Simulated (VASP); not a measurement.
# CaO (rocksalt type) (Fm-3m) in VASP: notebook

The runs below take CaO (rocksalt type) through single point, with PBE.

Everything below comes from runs of VASP 6.6.1. Logs are shortened: lines on timing, memory, paths and dates and some standing lists are left out, and cuts for length are marked.

## 1. The cell of the first run

It takes space group Fm-3m (No. 225, cubic). The conventional cell has a = 4.733 Å, b = 4.733 Å, c = 4.733 Å, α = 90.00°, β = 90.00°, γ = 90.00°. Within 3.1 Å of Ca (site symmetry m-3m) lie 6 O at 2.37 Å. Within 3.1 Å of O (site symmetry m-3m) lie 6 Ca at 2.37 Å.

## 2. Single point, PBE (13.25 Å³/atom)

The input, INCAR:

```
SYSTEM = CaO
  ALGO = Normal
  EDIFF = 1E-6
  ENCUT = 520
  GGA = PE
  ISIF = 2
  ISMEAR = -1
  LASPH = .TRUE.
  LCHARG = .TRUE.
  LELF = .TRUE.
  LREAL = .FALSE.
  LVHAR = .TRUE.
  LWAVE = .FALSE.
  NBANDS = 15
  NELM = 80
  PREC = Accurate
  SIGMA = 0.05
```

The input, KPOINTS:

```
k-points
0
G
  12 12 12
  0 0 0
```

The input, POSCAR:

```
CaO
1.0
    0.0000000000      2.3663800312      2.3663800312
    2.3663800312      0.0000000000      2.3663800312
    2.3663800312      2.3663800312      0.0000000000
Ca O
1 1
Direct
    0.0000000000      0.0000000000      0.0000000000
    0.5000000000      0.5000000000      0.5000000000
```

Potentials or basis: VASP PAW PBE potentials, release 64 (Ca_sv, O).

On the command line:

```
$ cat potpaw_PBE.64/Ca_sv/POTCAR potpaw_PBE.64/O/POTCAR > POTCAR
$ mpirun -np 1 vasp_std > vasp.out
```

OUTCAR:

```text
SYSTEM = CaO
   EDIFF = 1E-6
   ENCUT = 520
   GGA = PE
   ISIF = 2
   ISMEAR = -1
   LASPH = .TRUE.
   LREAL = .FALSE.
   NELM = 80
   PREC = Accurate

 ion  position               nearest neighbor table
   1  0.000  0.000  0.000-   2 2.37   2 2.37   2 2.37   2 2.37   2 2.37   2 2.37
   2  0.500  0.500  0.500-   1 2.37   1 2.37   1 2.37   1 2.37   1 2.37   1 2.37

  LATTYP: Found a face centered cubic cell.
 ALAT       =     4.7327600624

  Lattice vectors:

 A1 = (   0.0000000000,   2.3663800312,   2.3663800312)
 A2 = (   2.3663800312,   0.0000000000,   2.3663800312)
 A3 = (   2.3663800312,   2.3663800312,   0.0000000000)

Analysis of symmetry for initial positions (statically):
=====================================================================
 Subroutine PRICEL returns:
 Original cell was already a primitive cell.

 Routine SETGRP: Setting up the symmetry group for a
 face centered cubic supercell.

 Subroutine GETGRP returns: Found 48 space group operations
 (whereof 48 operations were pure point group operations)
 out of a pool of 48 trial point group operations.

The static configuration has the point symmetry O_h .

Analysis of symmetry for dynamics (positions and initial velocities):
=====================================================================
 Subroutine PRICEL returns:
 Original cell was already a primitive cell.

 Routine SETGRP: Setting up the symmetry group for a
 face centered cubic supercell.

 Subroutine GETGRP returns: Found 48 space group operations
 (whereof 48 operations were pure point group operations)
 out of a pool of 48 trial point group operations.

The dynamic configuration has the point symmetry O_h .

 Subroutine INISYM returns: Found 48 space group operations
 (whereof 48 operations are pure point group operations),
 and found     1 'primitive' translations

----------------------------------------------------------------------------------------

                                     Primitive cell

  volume of cell :      26.5023

  direct lattice vectors                    reciprocal lattice vectors
     0.000000000  2.366380031  2.366380031    -0.211293196  0.211293196  0.211293196
     2.366380031  0.000000000  2.366380031     0.211293196 -0.211293196  0.211293196
     2.366380031  2.366380031  0.000000000     0.211293196  0.211293196 -0.211293196

  length of vectors
     3.346566734  3.346566734  3.346566734     0.365970551  0.365970551  0.365970551

  position of ions in fractional coordinates (direct lattice)
     0.000000000  0.000000000  0.000000000
     0.500000000  0.500000000  0.500000000
[... 83 lines left out ...]
   ISIF   =      2    stress and relaxation
   ISYM   =      2    0-nonsym 1-usesym 2-fastsym
   POTIM  = 0.5000    time-step for ionic-motion
   TEBEG  =    0.0;   TEEND  =   0.0 temperature during run
   PSTRESS=    0.0 pullay stress
   NELECT =      16.0000    total number of electrons
   NUPDOWN=      -1.0000    fix difference up-down
   EMIN   =  10.00;   EMAX   =-10.00  energy-range for DOS
   EFERMI =   0.00;   METHOD = LEGACY
   ISMEAR =    -1;   SIGMA  =   0.05  broadening in eV -4-tet -1-fermi 0-gaus
   EFERMI_NEDOS =   21; number of points for ismear=-14 and -15
   IALGO  =     38    algorithm
   IMIX   =      4    mixing-type and parameters
     AMIX     =   0.40;   BMIX     =  1.00
     AMIX_MAG =   1.60;   BMIX_MAG =  1.00
  volume/ion in A,a.u.               =      13.25        89.42
  Fermi-wavevector in a.u.,A,eV,Ry     =   1.383631  2.614684 26.047472  1.914435
  Thomas-Fermi vector in A             =   2.508211
   LORBIT       =      0    0 simple, 1 ext, 2 COOP (PROOUT), +10 PAW based schemes
   GGA     = PE    functional components
   LHFCALC =     F    Hartree Fock is set to
   AEXX    =    0.0000 exact exchange contribution
   IVDW    =     0    specifies the selected vdW correction
   LEPSILON=     F    determine dielectric tensor
   LRPA    =     F    only Hartree local field effects (RPA)
 non-spin polarized calculation
  energy-cutoff  :      520.00
  volume of cell :       26.50
 maximum number of plane-waves:       725
 NGX is ok and might be reduce to    28
   NGX = 13   NGY = 13   NGZ = 13

 number of electron      15.9999998 magnetization

 Free energy of the ion-electron system (eV)
  ---------------------------------------------------
  ext. energy  EPLUGINS =         0.00000000
  ---------------------------------------------------
  free energy    TOTEN  =       -12.75993054 eV

  energy without entropy =      -12.75993054  energy(sigma->0) =      -12.75993054

 E-fermi :   3.5921     XC(G=0): -10.7034

 val. band max:        2.6203375443   @ k =   0.0000   0.0000   0.0000
 cond. band min:       6.2367069228   @ k =   0.5000   0.5000   0.0000
 fundamental gap:      3.6163693785
 Fermi energy:         3.5920928103

 k-point     1 :       0.0000    0.0000    0.0000
  band No.  band energies     occupation
      1     -34.8319      2.00000
      2     -15.5587      2.00000
      3     -15.5587      2.00000
      4     -15.5587      2.00000
      5     -13.0031      2.00000
      6       2.6203      2.00000
      7       2.6203      2.00000
      8       2.6203      2.00000
      9       7.7199      0.00000
     10       8.9563      0.00000
     11       8.9563      0.00000
     12       8.9563      0.00000
     13      10.5425      0.00000
     14      10.5425      0.00000
[... 401 lines left out ...]
      2     -16.7279      2.00000
      3     -15.7777      2.00000
      4     -15.6495      2.00000
      5     -11.8107      2.00000
      6       0.2580      2.00000
      7       1.4146      2.00000
      8       1.4337      2.00000
      9       9.6995      0.00000
     10      10.0466      0.00000
     11      11.2724      0.00000
     12      12.0173      0.00000
     13      13.3510      0.00000
     14      14.3386      0.00000
     15      17.2354      0.00000

 [... further k-points ...]
[... 5 lines left out ...]
  --------------------------------------------------------------------------------------
  -------------------------------------------------------------------------------------
  Total        1.3438739      1.3438739      1.3438739     -0.0000000      0.0000000     -0.0000000
  in kB       81.2429412     81.2429412     81.2429412     -0.0000000      0.0000000     -0.0000000
  external PRESSURE =      81.2429412 kB  Pullay stress =       0.0000000 kB

 VOLUME and BASIS-vectors are now :
 -----------------------------------------------------------------------------
  energy-cutoff  :      520.00
  volume of cell :       26.50
      direct lattice vectors                 reciprocal lattice vectors
     0.000000000  2.366380031  2.366380031    -0.211293196  0.211293196  0.211293196
     2.366380031  0.000000000  2.366380031     0.211293196 -0.211293196  0.211293196
     2.366380031  2.366380031  0.000000000     0.211293196  0.211293196 -0.211293196

 POSITION                                       TOTAL-FORCE (eV/Angst)
 -----------------------------------------------------------------------------------
      0.00000      0.00000      0.00000         0.000000     -0.000000      0.000000
      2.36638      2.36638      2.36638        -0.000000      0.000000     -0.000000
 -----------------------------------------------------------------------------------
    total drift:                                0.000000      0.000000      0.000000

  FREE ENERGIE OF THE ION-ELECTRON SYSTEM (eV)
  ---------------------------------------------------
  free  energy   TOTEN  =       -12.7599305442 eV

  energy  without entropy=      -12.7599305441  energy(sigma->0) =      -12.75993054
```

OSZICAR:

```text
N       E                     dE             d eps       ncg     rms          rms(c)
DAV:   1     0.121373442935E+03    0.12137E+03   -0.84102E+03  2160   0.110E+03
DAV:   2    -0.939949206331E+01   -0.13077E+03   -0.12242E+03  2756   0.292E+02
DAV:   3    -0.143395591484E+02   -0.49401E+01   -0.49116E+01  2520   0.578E+01
DAV:   4    -0.144784172617E+02   -0.13886E+00   -0.13869E+00  3080   0.874E+00
DAV:   5    -0.144808580720E+02   -0.24408E-02   -0.24408E-02  2479   0.104E+00    0.858E+00
DAV:   6    -0.128278416620E+02    0.16530E+01   -0.49348E+00  2427   0.222E+01    0.346E+00
DAV:   7    -0.127635431832E+02    0.64298E-01   -0.38977E-01  2476   0.659E+00    0.178E+00
DAV:   8    -0.127609962062E+02    0.25470E-02   -0.72976E-02  2832   0.291E+00    0.422E-01
DAV:   9    -0.127593392693E+02    0.16569E-02   -0.47319E-03  2209   0.596E-01    0.107E-01
DAV:  10    -0.127599555432E+02   -0.61627E-03   -0.69001E-04  2637   0.242E-01    0.387E-02
DAV:  11    -0.127599313912E+02    0.24152E-04   -0.55385E-05  2511   0.860E-02    0.849E-03
DAV:  12    -0.127599305442E+02    0.84708E-06   -0.68117E-06  2566   0.266E-02
   1 F= -.12759931E+02 E0= -.12759931E+02  d E =-.475654E-10
```

It took 59 s on 1 thread of Intel Xeon 8259CL, shared host; peak memory 0.17 GiB.

What came out:

```yaml
Free_energy: -12.7599 eV
Pressure: 8.1 GPa
Band_gap_on_the_k_mesh: 3.62 eV (least direct gap 3.98 eV)
```

Levels at points of the mesh, in eV from the valence-band top:
| k point | band 6 | band 7 | band 8 | band 9 | band 10 | band 11 |
| --- | --- | --- | --- | --- | --- | --- |
| (0.00, 0.00, 0.00) | 0.00 | 0.00 | 0.00 | 5.10 | 6.34 | 6.34 |
| (0.50, 0.00, 0.00) | -2.75 | -1.30 | -1.30 | 7.27 | 8.61 | 8.61 |
| (0.50, 0.50, 0.00) | -1.28 | -0.36 | -0.36 | 3.62 | 8.39 | 9.16 |

Caveat: the cell stands under pressure. A k mesh can miss the band edges.

## 3. Single point, PBE (13.81 Å³/atom)

This run uses another cell than the first one, of 13.81 Å³/atom.

The input, INCAR:

```
PREC     = Accurate       # precision mode
ENCUT    = 520            # plane-wave cutoff, eV
EDIFF    = 1E-6           # SCF threshold, eV
ISMEAR   = -1             # smearing method
SIGMA    = 0.05           # smearing width, eV
LREAL    = False          # projectors in reciprocal space
LASPH    = True           # aspherical terms in the spheres
NELM     = 80             # most SCF steps
ALGO     = Normal         # electronic algorithm
ISIF     = 2              # what is computed and relaxed
LWAVE    = False          # write WAVECAR
LCHARG   = True           # write CHGCAR
GGA      = PE             # functional
LELF     = True           # ELF
LVHAR    = True         
NBANDS   = 15             # bands
```

The input, KPOINTS:

```
Automatic mesh
0
Gamma
  12 12 12
```

The input, POSCAR:

```
CaO
1.0
    0.0000000000      2.3990552534      2.3990552534
    2.3990552534      0.0000000000      2.3990552534
    2.3990552534      2.3990552534      0.0000000000
Ca O
1 1
Direct
    0.0000000000      0.0000000000      0.0000000000
    0.5000000000      0.5000000000      0.5000000000
```

Potentials or basis: VASP PAW PBE potentials, release 64 (Ca_sv, O).

On the command line:

```
$ cat potpaw_PBE.64/Ca_sv/POTCAR potpaw_PBE.64/O/POTCAR > POTCAR
$ mpirun -np 1 vasp_std > vasp.out
```

It took 62 s on 1 thread of Intel Xeon 8259CL, shared host; peak memory 0.18 GiB.

Results (log left out):

| Property | Result |
| --- | --- |
| Free energy | -12.7987 eV |
| Pressure | 2.8 GPa |
| Band gap on the k mesh | 3.63 eV (least direct gap 4.01 eV) |

Levels at points of the mesh, in eV from the valence-band top:
```tsv
k point	band 4	band 5	band 6	band 7	band 8	band 9	band 10	band 11	band 12	band 13
(0.00, 0.00, 0.00)	-18.38	-15.54	0.00	0.00	0.00	4.76	6.24	6.24	6.24	7.75
(0.50, 0.00, 0.00)	-18.43	-14.32	-2.65	-1.21	-1.21	7.07	8.38	8.38	8.54	10.46
(0.50, 0.50, 0.00)	-18.61	-15.30	-1.30	-0.37	-0.37	3.63	8.08	8.92	9.57	9.57
```

A k mesh can miss the band edges.

## 4. Single point, PBE

This run uses another cell than the first one, of 14.09 Å³/atom.

The input, INCAR:

```
PREC = Accurate ; ENCUT = 520
EDIFF = 1E-6 ; ISMEAR = -1
SIGMA = 0.05 ; LREAL = False
LASPH = True ; NELM = 60
ALGO = Normal ; ISIF = 2
LWAVE = False ; LCHARG = False
GGA = PE ; NBANDS = 15
```

The input, KPOINTS:

```
regular mesh
0
Gamma
  12 12 12
```

The input, POSCAR:

```
CaO
1.0
    0.0000000000      2.4152655779      2.4152655779
    2.4152655779      0.0000000000      2.4152655779
    2.4152655779      2.4152655779      0.0000000000
Ca O
1 1
Direct
    0.0000000000      0.0000000000      0.0000000000
    0.5000000000      0.5000000000      0.5000000000
```

On the command line:

```
$ cat potpaw_PBE.64/Ca_sv/POTCAR potpaw_PBE.64/O/POTCAR > POTCAR
$ mpirun -np 1 vasp_std > vasp.out
```

It took 60 s on 1 thread of Intel Xeon 8259CL, shared host; peak memory 0.18 GiB.

The run converged. Its results:

- Free energy: -12.8053 eV
- Pressure: 0.5 GPa
- Band gap on the k mesh: 3.64 eV (least direct gap 4.02 eV)

Levels at points of the mesh, in eV from the valence-band top:
```tsv
k point	band 6	band 7	band 8	band 9	band 10	band 11
(0.00, 0.00, 0.00)	0.00	0.00	0.00	4.59	6.19	6.19
(0.50, 0.00, 0.00)	-2.60	-1.17	-1.17	6.98	8.27	8.27
(0.50, 0.50, 0.00)	-1.31	-0.38	-0.38	3.64	7.93	8.81
```

A k mesh can miss the band edges.

## 5. Single point, PBE (14.37 Å³/atom)

This run uses another cell than the first one, of 14.37 Å³/atom.

The input, INCAR:

```
SYSTEM = CaO
ALGO = Normal
EDIFF = 1E-6
ENCUT = 520
GGA = PE
ISIF = 2
ISMEAR = -1
LASPH = .True.
LCHARG = .True.
LELF = .True.
LREAL = .False.
LVHAR = .True.
LWAVE = .False.
NBANDS = 15
NELM = 60
PREC = Accurate
SIGMA = 0.05
```

The input, KPOINTS:

```
k-points
0
Gamma
  12 12 12
  0 0 0
```

The input, POSCAR:

```
CaO
1.0
    0.0000000000      2.4312611803      2.4312611803
    2.4312611803      0.0000000000      2.4312611803
    2.4312611803      2.4312611803      0.0000000000
Ca O
1 1
Direct
    0.0000000000      0.0000000000      0.0000000000
    0.5000000000      0.5000000000      0.5000000000
```

On the command line:

```
$ cat potpaw_PBE.64/Ca_sv/POTCAR potpaw_PBE.64/O/POTCAR > POTCAR
$ mpirun -np 1 vasp_std > vasp.out
```

Wall time 62 s (1 thread of Intel Xeon 8259CL, shared host); peak memory 0.18 GiB.

It converged, with:

```yaml
Free_energy: -12.8042 eV
Pressure: -1.5 GPa
Band_gap_on_the_k_mesh: 3.64 eV (least direct gap 4.02 eV)
```

Levels at points of the mesh, in eV from the valence-band top:
```csv
k point,band 6,band 7,band 8,band 9,band 10,band 11
"(0.00, 0.00, 0.00)",0.00,0.00,0.00,4.44,6.14,6.14
"(0.50, 0.00, 0.00)",-2.56,-1.14,-1.14,6.89,8.16,8.16
"(0.50, 0.50, 0.00)",-1.31,-0.38,-0.38,3.64,7.79,8.69
```

A k mesh can miss the band edges.

## 6. Single point, PBE (14.93 Å³/atom)

This run uses another cell than the first one, of 14.93 Å³/atom.

The input, INCAR:

```
SYSTEM = CaO
ALGO = Normal ; EDIFF = 1E-6
ENCUT = 520 ; GGA = PE
ISIF = 2 ; ISMEAR = -1
LASPH = .True. ; LCHARG = .True.
LELF = .True. ; LREAL = .False.
LVHAR = .True. ; LWAVE = .False.
NBANDS = 15 ; NELM = 100
PREC = Accurate ; SIGMA = 0.05
```

KPOINTS is that of step 5.

The input, POSCAR:

```
CaO
1.0
    0.0000000000      2.4626357528      2.4626357528
    2.4626357528      0.0000000000      2.4626357528
    2.4626357528      2.4626357528      0.0000000000
Ca O
1 1
Direct
    0.0000000000      0.0000000000      0.0000000000
    0.5000000000      0.5000000000      0.5000000000
```

Potentials or basis: VASP PAW PBE potentials, release 64 (Ca_sv, O).

On the command line:

```
$ cat potpaw_PBE.64/Ca_sv/POTCAR potpaw_PBE.64/O/POTCAR > POTCAR
$ mpirun -np 1 vasp_std > vasp.out
```

Wall time 62 s (1 thread of Intel Xeon 8259CL, shared host); peak memory 0.17 GiB.

It converged, with:

* Free energy: -12.7823 eV
* Pressure: -5.0 GPa
* Band gap on the k mesh: 3.64 eV (least direct gap 4.03 eV)

Levels at points of the mesh, in eV from the valence-band top:
```tsv
k point	band 5	band 6	band 7	band 8	band 9	band 10	band 11	band 12
(0.00, 0.00, 0.00)	-15.39	0.00	0.00	0.00	4.14	6.04	6.04	6.04
(0.50, 0.00, 0.00)	-14.47	-2.47	-1.07	-1.07	6.71	7.95	7.96	7.96
(0.50, 0.50, 0.00)	-15.16	-1.32	-0.38	-0.38	3.64	7.51	8.47	9.04
```

Caveat: the cell stands under tension. A k mesh can miss the band edges.

## 7. Overview

```csv
cell,gap on the mesh (eV),pressure (GPa)
"a = 3.347 Å, angles 60.0°, 2 atoms",3.62,8.1
"a = 3.393 Å, angles 60.0°, 2 atoms",3.63,2.8
"a = 3.416 Å, angles 60.0°, 2 atoms",3.64,0.5
"a = 3.438 Å, angles 60.0°, 2 atoms",3.64,-1.5
"a = 3.483 Å, angles 60.0°, 2 atoms",3.64,-5.0
```

Alike in all rows: task single point; level PBE; potentials or basis VASP PAW PBE potentials, release 64 (Ca_sv, O); no spin polarisation; k mesh 12 × 12 × 12; cutoff (eV) 520; smearing fermi-dirac 0.05 eV.

Caveats: the cell stands under pressure (at least some runs); the cell stands under tension (at least some runs).

Absolute energies hang on the potentials; compare differences alone.
